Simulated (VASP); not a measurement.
Here is a VASP 6.6.1 calculation.

File INCAR:

```
SYSTEM = Cd4Se
  ALGO = Normal
  EDIFF = 1E-6
  ENCUT = 500
  GGA = PE
  GGA_COMPAT = .FALSE.
  ISIF = 2
  ISMEAR = 0
  LASPH = .TRUE.
  LCHARG = .FALSE.
  LREAL = .FALSE.
  LWAVE = .FALSE.
  NBANDS = 35
  NELM = 120
  PREC = Accurate
  SIGMA = 0.2
```

Contents of KPOINTS:

```
k-points
0
G
  4 4 4
  0 0 0
```

File POSCAR:

```
Cd4Se
1.0
   -3.2827467278      3.2827467278      3.2827467278
    3.2827467278     -3.2827467278      3.2827467278
    3.2827467278      3.2827467278     -3.2827467278
Cd Se
4 1
Direct
    0.5000000000      0.5000000000      0.5000000000
    0.5000000000      0.0000000000      0.0000000000
    0.0000000000      0.0000000000      0.5000000000
    0.0000000000      0.5000000000      0.0000000000
    0.0000000000      0.0000000000      0.0000000000
```

Potentials or basis: VASP PAW PBE potentials, release 64 (Cd, Se).

Command:

```console
$ cat potpaw_PBE.64/Cd/POTCAR potpaw_PBE.64/Se/POTCAR > POTCAR
$ mpirun -np 1 vasp_std > vasp.out
```

Q: Predict the pressure.

A: 0.7 GPa.

Q: Estimate the band gap on the k mesh.

A: Zero (bands 27 and 28 overlap by 2.00 eV).

Run time: the PBE single point behind this (5 atoms in its input) took 55 s of wall time on one MPI rank of Intel Xeon 8481C. The host was shared with other jobs, which can slow a run.
